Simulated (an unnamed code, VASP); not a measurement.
# AlN in VASP and in the unnamed code

```
Al N
1.0
     3.10667    0.00000    0.00000
    -1.55333    2.69045    0.00000
     0.00000    0.00000    4.97840
Al N
2 2
Direct
  0.18848 0.66667 0.04689
  0.66667 0.33333 0.50169
  0.33333 0.66667 0.38331
  0.66667 0.33333 0.88331
```

Alike in both runs: task single point; functional r2SCAN; k mesh 12 × 12 × 6; occupations gaussian, width 0.05 eV; no spin polarisation.

|  | VASP | unnamed code |
| --- | --- | --- |
| version | VASP 6.6.1 | unnamed code |
| potentials or method | VASP PAW PBE potentials, release 64 (Al, N) | scalar-relativistic, plane waves, PAW |
| plane-wave cutoff (eV) | 520 | 500 |
| valence electrons in the cell | 16 | 16 |

```csv
,VASP,unnamed code,unnamed code less VASP
gap on the k mesh at the Fermi level (eV),3.01,2.98,-0.032
least direct gap on the mesh (eV),3.01,2.98,-0.032
pressure (GPa),12.6,12.7,+0.10
"traceless stress, the component that is largest in VASP (GPa)",12.58,12.25,-0.331
rms of the force components (eV/Å),2.896,2.853,-0.0428
```

VASP's potentials were made for PBE, not for r2SCAN. Atom by atom the forces differ by 0.049 eV/Å (rms over components).

Time and hardware:

- unnamed code: 24 s of wall time on 2 threads of an Arm Neoverse V2, started by `dft run input.yaml --threads 2 --pin off --max-ram 5120MiB --backend cpu --events-out ev --progress --plain --runs-dir out`.

Each time is that of a single run on a host shared with other jobs, which can slow it. A time includes anything else that the run computed. The unnamed code was a development build.
